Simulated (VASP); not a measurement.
# Ca3Sn2N (P6/mmm) in VASP: relaxation of cell and atoms with PBE

Aim: the relaxation of cell and atoms of Ca3Sn2N with PBE.

Program: VASP 6.6.1. These are calculated values, not measurements. Logs are shortened: lines on timing, memory, paths and dates and some standing lists are left out, and cuts for length are marked.

## Step 1: The cell of the first run

The structure is hexagonal, space group P6/mmm (No. 191). The conventional cell has a = 6.492 Å, b = 6.492 Å, c = 7.794 Å, α = 90.00°, β = 90.00°, γ = 120.00°. Within 4.3 Å of Ca (site symmetry mmm) lie 2 N at 3.25 Å and 4 Ca at 3.25 Å and 4 Sn at 3.84 Å. Within 2.7 Å of Sn (site symmetry 6mm) lie 1 N at 2.06 Å. Within 2.7 Å of N (site symmetry 6/mmm) lie 2 Sn at 2.06 Å.

The cell was generated, and may not be a known phase.

## Step 2: Relaxation of cell and atoms, PBE

Contents of INCAR:

```
SYSTEM = Ca3Sn2N
PREC = Accurate
ENCUT = 600
EDIFF = 1E-7
ISMEAR = 0
SIGMA = 0.1
LREAL = .FALSE.
LASPH = .TRUE.
NELM = 120
ALGO = Normal
ISIF = 3
LWAVE = .FALSE.
LCHARG = .FALSE.
GGA = PE
IBRION = 2
NSW = 100
EDIFFG = -0.01
GGA_COMPAT = .FALSE.
NELMIN = 4
```

Contents of KPOINTS:

```
regular mesh
0
G
  6 6 6
  0 0 0
```

Contents of POSCAR:

```
Ca3Sn2N
1.0
    6.4915639294      0.0000000000      0.0000000000
   -3.2457819647      5.6218592732      0.0000000000
    0.0000000000      0.0000000000      7.7944918401
Ca Sn N
3 2 1
Direct
    0.5000000000      0.0000000000      0.5000000000
    0.0000000000      0.5000000000      0.5000000000
    0.5000000000      0.5000000000      0.5000000000
    0.0000000000      0.0000000000      0.7638722244
    0.0000000000      0.0000000000      0.2361277756
    0.0000000000      0.0000000000      0.5000000000
```

Potentials or basis: VASP PAW PBE potentials, release 64 (Ca_sv, Sn_d, N).

Command:

```
$ cat potpaw_PBE.64/Ca_sv/POTCAR potpaw_PBE.64/Sn_d/POTCAR potpaw_PBE.64/N/POTCAR > POTCAR
$ mpirun -np 1 vasp_std > vasp.out
```

OUTCAR:

```text
SYSTEM = Ca3Sn2N
   PREC = Accurate
   ENCUT = 600
   EDIFF = 1E-7
   ISMEAR = 0
   LREAL = .FALSE.
   LASPH = .TRUE.
   NELM = 120
   ISIF = 3
   GGA = PE
   IBRION = 2
   NSW = 100
   EDIFFG = -0.01
   NELMIN = 4

 ion  position               nearest neighbor table
   1  0.500  0.000  0.500-
   2  0.000  0.500  0.500-
   3  0.500  0.500  0.500-
   4  0.000  0.000  0.764-   6 2.06   5 3.68
   5  0.000  0.000  0.236-   6 2.06   4 3.68
   6  0.000  0.000  0.500-   5 2.06   4 2.06

  LATTYP: Found a hexagonal cell.
 ALAT       =     6.4915639294
 C/A-ratio  =     1.2007109419

  Lattice vectors:

 A1 = (   6.4915639294,   0.0000000000,   0.0000000000)
 A2 = (  -3.2457819647,   5.6218592732,   0.0000000000)
 A3 = (   0.0000000000,   0.0000000000,   7.7944918401)

Analysis of symmetry for initial positions (statically):
=====================================================================
 Subroutine PRICEL returns:
 Original cell was already a primitive cell.

 Routine SETGRP: Setting up the symmetry group for a
 hexagonal supercell.

 Subroutine GETGRP returns: Found 24 space group operations
 (whereof 24 operations were pure point group operations)
 out of a pool of 24 trial point group operations.

The static configuration has the point symmetry D_6h.

Analysis of symmetry for dynamics (positions and initial velocities):
=====================================================================
 Subroutine PRICEL returns:
 Original cell was already a primitive cell.

 Routine SETGRP: Setting up the symmetry group for a
 hexagonal supercell.

 Subroutine GETGRP returns: Found 24 space group operations
 (whereof 24 operations were pure point group operations)
 out of a pool of 24 trial point group operations.

The dynamic configuration has the point symmetry D_6h.

 Subroutine INISYM returns: Found 24 space group operations
 (whereof 24 operations are pure point group operations),
 and found     1 'primitive' translations

----------------------------------------------------------------------------------------

                                     Primitive cell

  volume of cell :     284.4573

  direct lattice vectors                    reciprocal lattice vectors
     6.491563929  0.000000000  0.000000000     0.154046084  0.088938548  0.000000000
    -3.245781965  5.621859273  0.000000000     0.000000000  0.177877096  0.000000000
     0.000000000  0.000000000  7.794491840     0.000000000  0.000000000  0.128295727

  length of vectors
     6.491563929  6.491563929  7.794491840     0.177877096  0.177877096  0.128295727

  position of ions in fractional coordinates (direct lattice)
     0.500000000  0.000000000  0.500000000
     0.000000000  0.500000000  0.500000000
     0.500000000  0.500000000  0.500000000
     0.000000000  0.000000000  0.763872224
     0.000000000  0.000000000  0.236127776
     0.000000000  0.000000000  0.500000000

  ion indices of the primitive-cell ions
   primitive index   ion index
                 1           1
                 2           2
                 3           3
                 4           4
                 5           5
                 6           6

----------------------------------------------------------------------------------------

 KPOINTS: regular mesh

Automatic generation of k-mesh.
 Grid dimensions read from file:
 generate k-points for:    6    6    6

 Generating k-lattice:

  Cartesian coordinates                     Fractional coordinates (reciprocal lattice)
     0.025674347  0.014823091  0.000000000     0.166666667  0.000000000  0.000000000
     0.000000000  0.029646183  0.000000000     0.000000000  0.166666667  0.000000000
     0.000000000  0.000000000  0.021382621     0.000000000  0.000000000  0.166666667

  Length of vectors
     0.029646183  0.029646183  0.021382621

  Shift w.r.t. Gamma in fractional coordinates (k-lattice)
     0.000000000  0.000000000  0.000000000

 Subroutine IBZKPT returns following result:
 ===========================================

 Found     28 irreducible k-points:

 Following reciprocal coordinates:
            Coordinates               Weight
  0.000000  0.000000  0.000000      1.000000
  0.166667  0.000000  0.000000      6.000000
  0.333333  0.000000  0.000000      6.000000
  0.500000  0.000000  0.000000      3.000000
  0.166667  0.166667  0.000000      6.000000
  0.333333  0.166667  0.000000     12.000000
[... 16 lines left out ...]
  0.166667  0.000000  0.500000      6.000000
  0.333333  0.000000  0.500000      6.000000
 [... further k-points ...]
   k-points           NKPTS =     28   k-points in BZ     NKDIM =     28   number of bands    NBANDS=     37
   number of dos      NEDOS =    301   number of ions     NIONS =      6
   total plane-waves  NPLWV = 186624
   dimension x,y,z NGX =    54 NGY =   54 NGZ =   64
   dimension x,y,z NGXF=   108 NGYF=  108 NGZF=  128
   ions per type =               3   2   1
   NGX,Y,Z   is equivalent  to a cutoff of  13.83, 13.83, 13.65 a.u.
   NGXF,Y,Z  is equivalent  to a cutoff of  27.66, 27.66, 27.30 a.u.
 SYSTEM =  Ca3Sn2N
   PREC   = accura    normal or accurate (medium, high low for compatibility)
   ISTART =      0    job   : 0-new  1-cont  2-samecut
   ICHARG =      2    charge: 1-file 2-atom 10-const
   ISPIN  =      1    spin polarized calculation?
   LNONCOLLINEAR =      F non collinear calculations
   LSORBIT =      F    spin-orbit coupling
   LASPH  =      T    aspherical Exc in radial PAW
   ENCUT  =  600.0 eV  44.10 Ry    6.64 a.u.  12.97 12.97 15.57*2*pi/ulx,y,z
   NELM   =    120;   NELMIN=  4; NELMDL= -5     # of ELM steps
   EDIFF  = 0.1E-06   stopping-criterion for ELM
   LREAL  =      F    real-space projection
   EDIFFG = -.1E-01   stopping-criterion for IOM
   NSW    =    100    number of steps for IOM
   IBRION =      2    ionic relax: 0-MD 1-quasi-New 2-CG
   NFREE  =      1    steps in history (QN), initial steepest desc. (CG)
   ISIF   =      3    stress and relaxation
   ISYM   =      2    0-nonsym 1-usesym 2-fastsym
   POTIM  = 0.5000    time-step for ionic-motion
   TEBEG  =    0.0;   TEEND  =   0.0 temperature during run
   PSTRESS=    0.0 pullay stress
   NELECT =      63.0000    total number of electrons
   NUPDOWN=      -1.0000    fix difference up-down
   EMIN   =  10.00;   EMAX   =-10.00  energy-range for DOS
   EFERMI =   0.00;   METHOD = LEGACY
   ISMEAR =     0;   SIGMA  =   0.10  broadening in eV -4-tet -1-fermi 0-gaus
   EFERMI_NEDOS =   21; number of points for ismear=-14 and -15
   IALGO  =     38    algorithm
   IMIX   =      4    mixing-type and parameters
     AMIX     =   0.40;   BMIX     =  1.00
     AMIX_MAG =   1.60;   BMIX_MAG =  1.00
  volume/ion in A,a.u.               =      47.41       319.94
  Fermi-wavevector in a.u.,A,eV,Ry     =   0.990488  1.871751 13.348225  0.981067
  Thomas-Fermi vector in A             =   2.122162
   LORBIT       =      0    0 simple, 1 ext, 2 COOP (PROOUT), +10 PAW based schemes
   GGA     = PE    functional components
   LHFCALC =     F    Hartree Fock is set to
   AEXX    =    0.0000 exact exchange contribution
   IVDW    =     0    specifies the selected vdW correction
   LEPSILON=     F    determine dielectric tensor
   LRPA    =     F    only Hartree local field effects (RPA)
 conjugate gradient relaxation of ions
 non-spin polarized calculation
 Gauss-broadening in eV      SIGMA  =   0.10
  energy-cutoff  :      600.00
  volume of cell :      284.46
 maximum number of plane-waves:      9519
 NGX is ok and might be reduce to    54

--------------------------------------- Ionic step        1  -------------------------------------------

 number of electron      63.0000003 magnetization

 Free energy of the ion-electron system (eV)
  ---------------------------------------------------
  ext. energy  EPLUGINS =         0.00000000
  ---------------------------------------------------
  free energy    TOTEN  =       -18.41265587 eV

  energy without entropy =      -18.39794450  energy(sigma->0) =      -18.40530019

------------------------ aborting loop because EDIFF is reached ----------------------------------------

  FORCE on cell =-STRESS in cart. coord.  units (eV):
  Direction    XX          YY          ZZ          XY          YZ          ZX
  --------------------------------------------------------------------------------------
  -------------------------------------------------------------------------------------
  Total       -0.1756138     -0.1756138     -0.1459924     -0.0000000     -0.0000000      0.0000000
  in kB       -0.9891270     -0.9891270     -0.8222876     -0.0000000     -0.0000000      0.0000000
  external PRESSURE =      -0.9335139 kB  Pullay stress =       0.0000000 kB

 VOLUME and BASIS-vectors are now :
 -----------------------------------------------------------------------------
  energy-cutoff  :      600.00
  volume of cell :      284.46
      direct lattice vectors                 reciprocal lattice vectors
     6.491563929  0.000000000  0.000000000     0.154046084  0.088938548  0.000000000
    -3.245781965  5.621859273  0.000000000     0.000000000  0.177877096  0.000000000
     0.000000000  0.000000000  7.794491840     0.000000000  0.000000000  0.128295727
[... 121 lines left out ...]
 POSITION                                       TOTAL-FORCE (eV/Angst)
 -----------------------------------------------------------------------------------
     -0.00000      5.60405      3.89220         0.000000     -0.000000      0.000000
     -1.61775      2.80202      3.89220         0.000000     -0.000000      0.000000
      1.61775      2.80202      3.89220         0.000000     -0.000000      0.000000
     -0.00000     -0.00000      5.94741        -0.000000     -0.000000      0.023423
     -0.00000     -0.00000      1.83700         0.000000      0.000000     -0.023423
     -3.23550      5.60405      3.89220         0.000000     -0.000000      0.000000
 -----------------------------------------------------------------------------------
    total drift:                               -0.000000      0.000000     -0.000000

  FREE ENERGIE OF THE ION-ELECTRON SYSTEM (eV)
  ---------------------------------------------------
  free  energy   TOTEN  =       -18.4133580659 eV

  energy  without entropy=      -18.3998827626  energy(sigma->0) =      -18.40662041

--------------------------------------- Ionic step        5  -------------------------------------------

 number of electron      63.0000003 magnetization

 Free energy of the ion-electron system (eV)
  ---------------------------------------------------
  ext. energy  EPLUGINS =         0.00000000
  ---------------------------------------------------
  free energy    TOTEN  =       -18.41338801 eV

  energy without entropy =      -18.40022451  energy(sigma->0) =      -18.40680626

 E-fermi :   1.0862     XC(G=0):  -6.6673

 val. band max:        1.0482466057   @ k =   0.3333   0.0000   0.0000
 cond. band min:       1.0898797607   @ k =   0.5000   0.0000   0.0000
 fundamental gap:      0.0416331550
 Fermi energy:         1.0861641349

 k-point     1 :       0.0000    0.0000    0.0000
  band No.  band energies     occupation
      1     -41.0935      2.00000
      2     -41.0212      2.00000
      3     -41.0212      2.00000
      4     -22.4440      2.00000
      5     -22.2019      2.00000
      6     -22.2019      2.00000
[... 949 lines left out ...]
     36       2.4320      0.00000
     37       2.6996      0.00000

 [... further k-points ...]

------------------------ aborting loop because EDIFF is reached ----------------------------------------

  FORCE on cell =-STRESS in cart. coord.  units (eV):
  Direction    XX          YY          ZZ          XY          YZ          ZX
  --------------------------------------------------------------------------------------
  -------------------------------------------------------------------------------------
  Total        0.0159080      0.0159080     -0.0360254      0.0000000     -0.0000000     -0.0000000
  in kB        0.0904256      0.0904256     -0.2047791      0.0000000     -0.0000000     -0.0000000
  external PRESSURE =      -0.0079760 kB  Pullay stress =       0.0000000 kB

 VOLUME and BASIS-vectors are now :
 -----------------------------------------------------------------------------
  energy-cutoff  :      600.00
  volume of cell :      281.86
      direct lattice vectors                 reciprocal lattice vectors
     6.465642186 -0.000000000  0.000000000     0.154663678  0.089295116  0.000000000
    -3.232821093  5.599410385  0.000000000     0.000000000  0.178590232  0.000000000
    -0.000000000 -0.000000000  7.785391298    -0.000000000 -0.000000000  0.128445695

 POSITION                                       TOTAL-FORCE (eV/Angst)
 -----------------------------------------------------------------------------------
      3.23282     -0.00000      3.89270        -0.000000      0.000000     -0.000000
     -1.61641      2.79971      3.89270        -0.000000      0.000000     -0.000000
      1.61641      2.79971      3.89270        -0.000000      0.000000     -0.000000
     -0.00000     -0.00000      5.94922        -0.000000     -0.000000      0.006767
      3.23282      5.59941      1.83617         0.000000      0.000000     -0.006767
     -0.00000     -0.00000      3.89270        -0.000000      0.000000     -0.000000
 -----------------------------------------------------------------------------------
    total drift:                               -0.000000      0.000000     -0.000000

  FREE ENERGIE OF THE ION-ELECTRON SYSTEM (eV)
  ---------------------------------------------------
  free  energy   TOTEN  =       -18.4133880123 eV

  energy  without entropy=      -18.4002245119  energy(sigma->0) =      -18.40680626

 reached required accuracy - stopping structural energy minimisation
```

Wall time 32 min (1 thread of Oxide Virtual Turin-like, shared host); peak memory 0.68 GiB.

Results:

| Property | Result |
| --- | --- |
| Free energy | -18.4134 eV |
| Relaxed volume | 46.98 Å³/atom |
| Relaxed cell | a = 6.466 Å, b = 6.466 Å, c = 7.785 Å, α = 90.00°, β = 90.00°, γ = 120.00° |
| Space group after relaxing (to 0.1 Å) | P6/mmm (No. 191) |
| Energy gained by relaxing | 0.1 meV/atom |
| Ionic steps | 5 |
| Pressure after relaxing | 0.0 GPa |
| Largest force after relaxing | 0.007 eV/Å |
| Band gap on the k mesh | zero (an odd number of electrons rules out a gap without spin polarisation) |

Forces in eV/Å, atoms in the order of the input:
```
Ca   0.000  0.000  0.000
Ca   0.000  0.000  0.000
Ca   0.000  0.000  0.000
Sn   0.000  0.000  0.007
Sn   0.000  0.000 -0.007
N    0.000  0.000  0.000
```

The path:
| step | energy change (eV) | largest force (eV/Å) | pressure (GPa) | volume (Å³) |
| --- | --- | --- | --- | --- |
| 1 | 0.0000 | 0.0102 | -0.09 | 284.46 |
| 2 | -0.0004 | 0.0376 | -0.02 | 283.32 |
| 3 | -0.0004 | 0.0511 | 0.00 | 283.00 |
| 4 | -0.0007 | 0.0234 | 0.00 | 282.29 |
| 5 | -0.0007 | 0.0068 | 0.00 | 281.86 |

Final structure:
```
Ca Sn N
1.0
     6.46564    0.00000    0.00000
    -3.23282    5.59941    0.00000
     0.00000    0.00000    7.78539
Ca Sn N
3 2 1
Direct
  0.50000 0.00000 0.50000
  0.00000 0.50000 0.50000
  0.50000 0.50000 0.50000
  0.00000 0.00000 0.76415
  0.00000 0.00000 0.23585
  0.00000 0.00000 0.50000
```

Levels at points of the mesh, in eV from the Fermi level:
```
           k point  band 29  band 30  band 31  band 32  band 33  band 34
(0.00, 0.00, 0.00)    -1.51    -0.16    -0.16     0.39     0.39     0.50
(0.50, 0.00, 0.00)    -1.03    -0.38    -0.37     0.00     0.47     0.78
(0.00, 0.00, 0.50)    -1.97    -0.44    -0.44     0.40     0.40     0.48
(0.50, 0.00, 0.50)    -0.97    -0.83    -0.36    -0.23     0.70     0.92
```

Caveat: spin-orbit coupling is left out, which moves the levels of the heavy elements.

The gap in the log of VASP goes by the Fermi energy; the results here count the filled bands.